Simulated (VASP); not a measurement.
Runs of VASP 6.6.1 on Mg. The structure is that of space group P-62m (No. 189), or close to it. The cells are those of the table. 

| task | cell | k mesh | cutoff (eV) | gap on the mesh (eV) | pressure (GPa) | relaxed volume (Å³/atom) | largest force (eV/Å) |
| --- | --- | --- | --- | --- | --- | --- | --- |
| single point | a = 5.424, b = 5.424, c = 4.727 Å, angles 90.0, 90.0, 120.0°, 4 atoms | 6 × 6 × 4 | 520 | none | -0.1 | - | (b) |
| relaxation of cell and atoms | relaxed from a = 5.465, b = 5.465, c = 5.030 Å, angles 90.0, 90.0, 120.0°, 4 atoms | 6 × 6 × 4 | 600 | none | 0.0 | (a) | 0.02 |
| single point | a = 5.284, b = 5.284, c = 5.090 Å, angles 90.0, 90.0, 120.0°, 4 atoms | 6 × 6 × 8 | 520 | none | -0.1 | - | 0.01 |
| single point | a = 5.465, b = 5.465, c = 5.030 Å, angles 90.0, 90.0, 120.0°, 4 atoms | 6 × 6 × 4 | 520 | none | -1.2 | - | 0.07 |
| relaxation of cell and atoms | relaxed from a = 5.424, b = 5.424, c = 4.727 Å, angles 90.0, 90.0, 120.0°, 4 atoms | 6 × 6 × 8 | 600 | none | -0.1 | 30.23 | 0.02 |

Alike in all rows: level PBE; potentials or basis VASP PAW PBE potentials, release 64 (Mg); no spin polarisation; smearing gaussian 0.1 eV.

Estimate the missing entries.

(a) 30.09; (b) 0.03.

A gap of «none» marks levels without a gap at the run's occupations.

Wall time of the runs with 4 atoms in the input: PBE single point (3 runs), 31 to 37 s each; PBE cell relaxation (2 runs), 2.1 to 2.8 min each. They ran on one MPI rank of Intel Xeon 6975P-C. Launch command: `mpirun -np 1 vasp_std > vasp.out`. Each time covers all that its run computed. The hosts were shared, so the times are rough.
